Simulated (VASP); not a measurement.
K16Li (a cell with a defect): single point with LDA

The system is K16Li (a cell with a defect).

```
CELL_PARAMETERS angstrom
8.95200 0.00000 0.00000
0.00000 8.95200 0.00000
0.00000 0.00000 8.95200
ATOMIC_POSITIONS crystal
K 0.01169 0.99974 0.01989
K 0.48774 0.99974 0.02008
K 0.00075 0.49910 0.97786
K 0.95736 0.00016 0.51999
K 0.25004 0.29185 0.23145
K 0.49895 0.49909 0.97814
K 0.54078 0.00010 0.51848
K 0.75023 0.25663 0.24621
K 0.99252 0.50042 0.50361
K 0.25009 0.70563 0.22915
K 0.24977 0.23814 0.72916
K 0.50733 0.50041 0.50348
K 0.75026 0.74325 0.24599
K 0.74934 0.24815 0.77110
K 0.24977 0.76117 0.72938
K 0.74936 0.75153 0.77154
Li 0.24820 0.99753 0.37245
```

| Item | Value |
| --- | --- |
| Program | VASP 6.6.1 |
| Task | single point |
| Functional | LDA |
| Potentials or basis | VASP PAW LDA potentials, release 64 (K_sv, Li_sv) |
| Cutoff | 520 eV |
| k mesh | 1 × 1 × 1 |
| Occupations | fermi-dirac, width 0.15 eV |
| Spin | no spin polarisation |
| Dipole correction | no |
| Further INCAR settings | LREAL = Auto; ALGO = Normal; EDIFF = 1e-06; NBANDS = 88 |

```json
{
 "Largest force": "0.016 eV/Å",
 "Band gap on the k mesh": "zero (an odd number of electrons rules out a gap without spin polarisation)"
}
```

Forces on the atoms (eV/Å):
```
K    0.005  0.002  0.000
K   -0.006  0.002 -0.001
K   -0.003  0.001 -0.002
K   -0.011  0.001  0.002
K   -0.001  0.005 -0.004
K    0.001  0.001 -0.003
K    0.014  0.001  0.000
K    0.002  0.004 -0.007
K   -0.006  0.001  0.005
K    0.000 -0.016  0.001
K    0.002  0.003 -0.002
K    0.005  0.000  0.005
K    0.002 -0.005 -0.008
K   -0.001 -0.003  0.005
K    0.000  0.000 -0.003
K   -0.002  0.004  0.004
Li  -0.001  0.001  0.007
```

Levels at points of the mesh, in eV from the Fermi level:
| k point | band 70 | band 71 | band 72 | band 73 | band 74 | band 75 |
| --- | --- | --- | --- | --- | --- | --- |
| (0.00, 0.00, 0.00) | -0.85 | -0.80 | -0.77 | 0.10 | 0.10 | 0.11 |

It took 85 s on 1 thread of Intel Xeon 8481C (shared host), peak memory 0.48 GiB.

Caveat: the k points lie up to 0.70 Å⁻¹ apart, too coarse for converged energies and pressures of a metal.
